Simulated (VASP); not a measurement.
# Cs3Pr (Fm-3m) in VASP: notebook

The runs below take Cs3Pr through relaxation of cell and atoms, with PBE.

All numbers are computed with VASP 6.6.1; they aren't measurements. Logs are shortened: lines on timing, memory, paths and dates and some standing lists are left out, and cuts for length are marked.

## 1. The cell of the first run

Symmetry: Fm-3m, No. 225, cubic system. The conventional cell has a = 9.092 Å, b = 9.092 Å, c = 9.092 Å, α = 90.00°, β = 90.00°, γ = 90.00°. Cs (site symmetry -43m) has 10 Cs at 3.94 to 4.55 Å and 4 Pr at 3.94 Å within 5.2 Å. Within 5.2 Å of Cs (site symmetry m-3m) lie 8 Cs at 3.94 Å and 6 Pr at 4.55 Å. Pr (site symmetry m-3m) has 14 Cs at 3.94 to 4.55 Å within 5.2 Å.

The cell was generated, and may not be a known phase.

## 2. Relaxation of cell and atoms, PBE

Contents of INCAR:

```
SYSTEM = Cs3Pr
  ALGO = Normal
  EDIFF = 1E-7
  EDIFFG = -0.08
  ENCUT = 500
  GGA = PE
  GGA_COMPAT = .FALSE.
  IBRION = 2
  ISIF = 3
  ISMEAR = 0
  LASPH = .TRUE.
  LCHARG = .FALSE.
  LMAXMIX = 6
  LREAL = .FALSE.
  LWAVE = .FALSE.
  NELM = 200
  NELMIN = 4
  NSW = 36
  PREC = Accurate
  SIGMA = 0.2
```

Contents of KPOINTS:

```
k-points
0
G
  4 4 4
  0 0 0
```

Contents of POSCAR:

```
Cs3Pr
1.0
    0.0000000000      4.5461082800      4.5461082800
    4.5461082800      0.0000000000      4.5461082800
    4.5461082800      4.5461082800      0.0000000000
Cs Pr
3 1
Direct
    0.7500000000      0.7500000000      0.7500000000
    0.2500000000      0.2500000000      0.2500000000
    0.5000000000      0.5000000000      0.5000000000
    0.0000000000      0.0000000000      0.0000000000
```

Potentials or basis: VASP PAW PBE potentials, release 64 (Cs_sv, Pr_3), 4f in core.

The run is started by

```console
cat potpaw_PBE.64/Cs_sv/POTCAR potpaw_PBE.64/Pr_3/POTCAR > POTCAR
mpirun -np 1 vasp_std > vasp.out
```

OUTCAR:

```text
SYSTEM = Cs3Pr
   EDIFF = 1E-7
   EDIFFG = -0.08
   ENCUT = 500
   GGA = PE
   IBRION = 2
   ISIF = 3
   ISMEAR = 0
   LASPH = .TRUE.
   LREAL = .FALSE.
   NELM = 200
   NELMIN = 4
   NSW = 36
   PREC = Accurate

 ion  position               nearest neighbor table
   1  0.750  0.750  0.750-
   2  0.250  0.250  0.250-
   3  0.500  0.500  0.500-
   4  0.000  0.000  0.000-

  LATTYP: Found a face centered cubic cell.
 ALAT       =     9.0922165600

  Lattice vectors:

 A1 = (   0.0000000000,   4.5461082800,   4.5461082800)
 A2 = (   4.5461082800,   0.0000000000,   4.5461082800)
 A3 = (   4.5461082800,   4.5461082800,   0.0000000000)

Analysis of symmetry for initial positions (statically):
=====================================================================
 Subroutine PRICEL returns:
 Original cell was already a primitive cell.

 Routine SETGRP: Setting up the symmetry group for a
 face centered cubic supercell.

 Subroutine GETGRP returns: Found 48 space group operations
 (whereof 48 operations were pure point group operations)
 out of a pool of 48 trial point group operations.

The static configuration has the point symmetry O_h .

Analysis of symmetry for dynamics (positions and initial velocities):
=====================================================================
 Subroutine PRICEL returns:
 Original cell was already a primitive cell.

 Routine SETGRP: Setting up the symmetry group for a
 face centered cubic supercell.

 Subroutine GETGRP returns: Found 48 space group operations
 (whereof 48 operations were pure point group operations)
 out of a pool of 48 trial point group operations.

The dynamic configuration has the point symmetry O_h .

 Subroutine INISYM returns: Found 48 space group operations
 (whereof 48 operations are pure point group operations),
 and found     1 'primitive' translations

----------------------------------------------------------------------------------------

                                     Primitive cell

  volume of cell :     187.9098

  direct lattice vectors                    reciprocal lattice vectors
     0.000000000  4.546108280  4.546108280    -0.109984182  0.109984182  0.109984182
     4.546108280  0.000000000  4.546108280     0.109984182 -0.109984182  0.109984182
     4.546108280  4.546108280  0.000000000     0.109984182  0.109984182 -0.109984182

  length of vectors
     6.429167986  6.429167986  6.429167986     0.190498191  0.190498191  0.190498191

  position of ions in fractional coordinates (direct lattice)
     0.750000000  0.750000000  0.750000000
     0.250000000  0.250000000  0.250000000
     0.500000000  0.500000000  0.500000000
     0.000000000  0.000000000  0.000000000

  ion indices of the primitive-cell ions
   primitive index   ion index
                 1           1
                 2           2
                 3           3
                 4           4

----------------------------------------------------------------------------------------

 KPOINTS: k-points

Automatic generation of k-mesh.
 Grid dimensions read from file:
 generate k-points for:    4    4    4

 Generating k-lattice:

  Cartesian coordinates                     Fractional coordinates (reciprocal lattice)
    -0.027496045  0.027496045  0.027496045     0.250000000  0.000000000  0.000000000
     0.027496045 -0.027496045  0.027496045     0.000000000  0.250000000  0.000000000
     0.027496045  0.027496045 -0.027496045     0.000000000  0.000000000  0.250000000

  Length of vectors
     0.047624548  0.047624548  0.047624548

  Shift w.r.t. Gamma in fractional coordinates (k-lattice)
     0.000000000  0.000000000  0.000000000

 Subroutine IBZKPT returns following result:
 ===========================================

 Found      8 irreducible k-points:

 Following reciprocal coordinates:
            Coordinates               Weight
  0.000000  0.000000  0.000000      1.000000
  0.250000  0.000000  0.000000      8.000000
  0.500000  0.000000  0.000000      4.000000
  0.250000  0.250000  0.000000      6.000000
  0.500000  0.250000  0.000000     24.000000
 -0.250000  0.250000  0.000000     12.000000
  0.500000  0.500000  0.000000      3.000000
 -0.250000  0.500000  0.250000      6.000000
   k-points           NKPTS =      8   k-points in BZ     NKDIM =      8   number of bands    NBANDS=     23
   number of dos      NEDOS =    301   number of ions     NIONS =      4
   total plane-waves  NPLWV = 110592
   dimension x,y,z NGX =    48 NGY =   48 NGZ =   48
   dimension x,y,z NGXF=    96 NGYF=   96 NGZF=   96
   ions per type =               3   1
   NGX,Y,Z   is equivalent  to a cutoff of  12.41, 12.41, 12.41 a.u.
   NGXF,Y,Z  is equivalent  to a cutoff of  24.82, 24.82, 24.82 a.u.
 SYSTEM =  Cs3Pr
   PREC   = accura    normal or accurate (medium, high low for compatibility)
   ISTART =      0    job   : 0-new  1-cont  2-samecut
   ICHARG =      2    charge: 1-file 2-atom 10-const
   ISPIN  =      1    spin polarized calculation?
   LNONCOLLINEAR =      F non collinear calculations
   LSORBIT =      F    spin-orbit coupling
   LASPH  =      T    aspherical Exc in radial PAW
   ENCUT  =  500.0 eV  36.75 Ry    6.06 a.u.  11.72 11.72 11.72*2*pi/ulx,y,z
   NELM   =    200;   NELMIN=  4; NELMDL= -5     # of ELM steps
   EDIFF  = 0.1E-06   stopping-criterion for ELM
   LREAL  =      F    real-space projection
   EDIFFG = -.8E-01   stopping-criterion for IOM
   NSW    =     36    number of steps for IOM
   IBRION =      2    ionic relax: 0-MD 1-quasi-New 2-CG
   NFREE  =      1    steps in history (QN), initial steepest desc. (CG)
   ISIF   =      3    stress and relaxation
   ISYM   =      2    0-nonsym 1-usesym 2-fastsym
   POTIM  = 0.5000    time-step for ionic-motion
   TEBEG  =    0.0;   TEEND  =   0.0 temperature during run
   PSTRESS=    0.0 pullay stress
   NELECT =      38.0000    total number of electrons
   NUPDOWN=      -1.0000    fix difference up-down
   EMIN   =  10.00;   EMAX   =-10.00  energy-range for DOS
   EFERMI =   0.00;   METHOD = LEGACY
   ISMEAR =     0;   SIGMA  =   0.20  broadening in eV -4-tet -1-fermi 0-gaus
   EFERMI_NEDOS =   21; number of points for ismear=-14 and -15
   IALGO  =     38    algorithm
   IMIX   =      4    mixing-type and parameters
     AMIX     =   0.40;   BMIX     =  1.00
     AMIX_MAG =   1.60;   BMIX_MAG =  1.00
  volume/ion in A,a.u.               =      46.98       317.02
  Fermi-wavevector in a.u.,A,eV,Ry     =   0.960918  1.815871 12.563118  0.923363
  Thomas-Fermi vector in A             =   2.090244
   LORBIT       =      0    0 simple, 1 ext, 2 COOP (PROOUT), +10 PAW based schemes
   GGA     = PE    functional components
   LHFCALC =     F    Hartree Fock is set to
   AEXX    =    0.0000 exact exchange contribution
   IVDW    =     0    specifies the selected vdW correction
   LEPSILON=     F    determine dielectric tensor
   LRPA    =     F    only Hartree local field effects (RPA)
 conjugate gradient relaxation of ions
 non-spin polarized calculation
 Gauss-broadening in eV      SIGMA  =   0.20
  energy-cutoff  :      500.00
  volume of cell :      187.91
 maximum number of plane-waves:      4802
 NGX is ok and might be reduce to    48

--------------------------------------- Ionic step        1  -------------------------------------------

 number of electron      38.0000007 magnetization

 Free energy of the ion-electron system (eV)
  ---------------------------------------------------
  ext. energy  EPLUGINS =         0.00000000
  ---------------------------------------------------
  free energy    TOTEN  =        -3.86034077 eV

  energy without entropy =       -3.71433726  energy(sigma->0) =       -3.78733902

------------------------ aborting loop because EDIFF is reached ----------------------------------------

  FORCE on cell =-STRESS in cart. coord.  units (eV):
  Direction    XX          YY          ZZ          XY          YZ          ZX
  --------------------------------------------------------------------------------------
  -------------------------------------------------------------------------------------
  Total        4.4436553      4.4436553      4.4436553     -0.0000000      0.0000000      0.0000000
  in kB       37.8879949     37.8879949     37.8879949     -0.0000000      0.0000000      0.0000000
  external PRESSURE =      37.8879949 kB  Pullay stress =       0.0000000 kB

 VOLUME and BASIS-vectors are now :
 -----------------------------------------------------------------------------
  energy-cutoff  :      500.00
  volume of cell :      187.91
      direct lattice vectors                 reciprocal lattice vectors
     0.000000000  4.546108280  4.546108280    -0.109984182  0.109984182  0.109984182
     4.546108280  0.000000000  4.546108280     0.109984182 -0.109984182  0.109984182
     4.546108280  4.546108280  0.000000000     0.109984182  0.109984182 -0.109984182
[... 77 lines left out ...]
 POSITION                                       TOTAL-FORCE (eV/Angst)
 -----------------------------------------------------------------------------------
      7.83718      7.83718      7.83718        -0.000000     -0.000000     -0.000000
      2.61239      2.61239      2.61239         0.000000      0.000000      0.000000
      5.22479      5.22479      5.22479        -0.000000     -0.000000     -0.000000
      0.00000      0.00000      0.00000        -0.000000     -0.000000     -0.000000
 -----------------------------------------------------------------------------------
    total drift:                               -0.000000     -0.000000     -0.000000

  FREE ENERGIE OF THE ION-ELECTRON SYSTEM (eV)
  ---------------------------------------------------
  free  energy   TOTEN  =        -4.8742908136 eV

  energy  without entropy=       -4.6494096297  energy(sigma->0) =       -4.76185022

--------------------------------------- Ionic step        4  -------------------------------------------

 number of electron      38.0000003 magnetization

 Free energy of the ion-electron system (eV)
  ---------------------------------------------------
  ext. energy  EPLUGINS =         0.00000000
  ---------------------------------------------------
  free energy    TOTEN  =        -4.90146809 eV

  energy without entropy =       -4.67026482  energy(sigma->0) =       -4.78586645

 E-fermi :   1.1741     XC(G=0):  -6.6255

 val. band max:        1.1416079287   @ k =   0.2500   0.2500   0.0000
 cond. band min:       1.1771537004   @ k =   0.2500   0.2500   0.0000
 fundamental gap:      0.0355457717
 Fermi energy:         1.1740593935

 k-point     1 :       0.0000    0.0000    0.0000
  band No.  band energies     occupation
      1     -36.8941      2.00000
      2     -22.2293      2.00000
      3     -21.9620      2.00000
      4     -21.9557      2.00000
      5     -18.7611      2.00000
      6     -18.7611      2.00000
[... 15 lines left out ...]
     22       1.5087      0.01796
     23       2.1576      0.00000
[... 202 lines left out ...]
 POSITION                                       TOTAL-FORCE (eV/Angst)
 -----------------------------------------------------------------------------------
      8.02871      8.02871      8.02871        -0.000000     -0.000000     -0.000000
      2.67624      2.67624      2.67624         0.000000      0.000000      0.000000
      5.35247      5.35247      5.35247        -0.000000     -0.000000      0.000000
      5.35247      5.35247     10.70494        -0.000000     -0.000000      0.000000
 -----------------------------------------------------------------------------------
    total drift:                               -0.000000     -0.000000     -0.000000

  FREE ENERGIE OF THE ION-ELECTRON SYSTEM (eV)
  ---------------------------------------------------
  free  energy   TOTEN  =        -4.9014680860 eV

  energy  without entropy=       -4.6702648203  energy(sigma->0) =       -4.78586645

 reached required accuracy - stopping structural energy minimisation
```

It took 3 min on 1 thread of Intel Xeon Platinum 8488C (Sapphire Rapids), shared host; peak memory 0.35 GiB.

What came out:

```yaml
Free_energy: -4.9015 eV
Relaxed_volume: 76.67 Å³/atom
Relaxed_cell: a = 7.570 Å, b = 7.570 Å, c = 7.570 Å, α = 60.00°, β = 60.00°, γ = 60.00°
Space_group_after_relaxing_to_0.1_Å: Fm-3m (No. 225)
Energy_gained_by_relaxing: 260.3 meV/atom
Ionic_steps: 4
Pressure_after_relaxing: 0.1 GPa
Band_gap_on_the_k_mesh: zero (bands 19 and 20 overlap by 0.48 eV)
```

Step by step:
```csv
step,energy change (eV),largest force (eV/Å),pressure (GPa),volume (Å³)
1,0.0000,0.0000,3.79,187.91
2,-0.5689,0.0000,2.08,219.77
3,-1.0140,0.0000,0.36,285.26
4,-1.0411,0.0000,0.06,306.69
```

Final structure:
```cif
data_structure
_symmetry_space_group_name_H-M 'P 1'
_symmetry_Int_Tables_number 1
_cell_length_a 7.5695
_cell_length_b 7.5695
_cell_length_c 7.5695
_cell_angle_alpha 60.000
_cell_angle_beta 60.000
_cell_angle_gamma 60.000
_cell_volume 306.69
loop_
_atom_site_label
_atom_site_type_symbol
_atom_site_fract_x
_atom_site_fract_y
_atom_site_fract_z
_atom_site_occupancy
Cs1 Cs 0.75000 0.75000 0.75000 1
Cs2 Cs 0.25000 0.25000 0.25000 1
Cs3 Cs 0.50000 0.50000 0.50000 1
Pr1 Pr 0.00000 0.00000 0.00000 1
```

Caveat: the volume moved by over 15 % at a fixed basis, so the end points are rough; spin-orbit coupling is left out, which moves the levels of the heavy elements; the 4f electrons are frozen in the core, so they carry no moment and show no levels.

## 3. Relaxation of cell and atoms, PBE

This run uses another cell than the first one, of 50.97 Å³/atom.

Contents of INCAR:

```
SYSTEM = Cs3Pr
ALGO = Normal ; EDIFF = 1E-7
EDIFFG = -0.08 ; ENCUT = 500
GGA = PE ; GGA_COMPAT = .FALSE.
IBRION = 2 ; ISIF = 3
ISMEAR = 0 ; LASPH = .TRUE.
LCHARG = .FALSE. ; LMAXMIX = 6
LREAL = .FALSE. ; LWAVE = .FALSE.
NELM = 200 ; NELMIN = 4
NSW = 36 ; PREC = Accurate
SIGMA = 0.2
```

KPOINTS is that of step 2.

Contents of POSCAR:

```
Cs3Pr
1.0
    0.0000000000      4.6714896200      4.6714896200
    4.6714896200      0.0000000000      4.6714896200
    4.6714896200      4.6714896200      0.0000000000
Cs Pr
3 1
Direct
    0.0000000000      0.0000000000      0.0000000000
    0.2500000000      0.2500000000      0.2500000000
    0.7500000000      0.7500000000      0.7500000000
    0.5000000000      0.5000000000      0.5000000000
```

Potentials or basis: VASP PAW PBE potentials, release 64 (Cs_sv, Pr_3), 4f in core.

The run is started by

```console
cat potpaw_PBE.64/Cs_sv/POTCAR potpaw_PBE.64/Pr_3/POTCAR > POTCAR
mpirun -np 1 vasp_std > vasp.out
```

Wall time 3.3 min (1 thread of Intel Xeon Platinum 8488C (Sapphire Rapids), shared host); peak memory 0.35 GiB.

It converged, with:

* Free energy: -4.9051 eV
* Relaxed volume: 77.19 Å³/atom
* Relaxed cell: a = 7.587 Å, b = 7.587 Å, c = 7.587 Å, α = 60.00°, β = 60.00°, γ = 60.00°
* Space group after relaxing (to 0.1 Å): Fm-3m (No. 225)
* Energy gained by relaxing: 178.9 meV/atom
* Ionic steps: 4
* Pressure after relaxing: 0.0 GPa
* Band gap on the k mesh: zero (bands 19 and 20 overlap by 0.48 eV)

Step by step:
| step | energy change (eV) | largest force (eV/Å) | pressure (GPa) | volume (Å³) |
| --- | --- | --- | --- | --- |
| 1 | 0.0000 | 0.0000 | 2.82 | 203.89 |
| 2 | -0.3775 | 0.0000 | 1.64 | 231.56 |
| 3 | -0.6998 | 0.0000 | 0.27 | 291.53 |
| 4 | -0.7158 | 0.0000 | 0.04 | 308.76 |

Final structure:
```xyz
4
Lattice="0.0000 5.3645 5.3645 5.3645 0.0000 5.3645 5.3645 5.3645 0.0000" Properties=species:S:1:pos:R:3 pbc="T T T"
Cs    0.0000    5.3645    5.3645
Cs    2.6823    2.6823    2.6823
Cs    8.0468    8.0468    8.0468
Pr    5.3645    5.3645    5.3645
```

Levels at points of the mesh, in eV from the Fermi level:
| k point | band 17 | band 18 | band 19 | band 20 | band 21 | band 22 |
| --- | --- | --- | --- | --- | --- | --- |
| (0.00, 0.00, 0.00) | -2.20 | -0.11 | -0.11 | 0.33 | 0.33 | 0.33 |
| (0.50, 0.00, 0.00) | -1.25 | -0.55 | 0.17 | 0.21 | 0.21 | 0.40 |
| (0.50, 0.50, 0.00) | -1.06 | -0.33 | -0.31 | -0.30 | 0.33 | 0.43 |

Caveat: the volume moved by over 15 % at a fixed basis, so the end points are rough; spin-orbit coupling is left out, which moves the levels of the heavy elements; the 4f electrons are frozen in the core, so they carry no moment and show no levels. Spin polarisation is off, so any magnetic state and its effect on volume and gap are missing.

The gap in the log of VASP goes by the Fermi energy; the results here count the filled bands.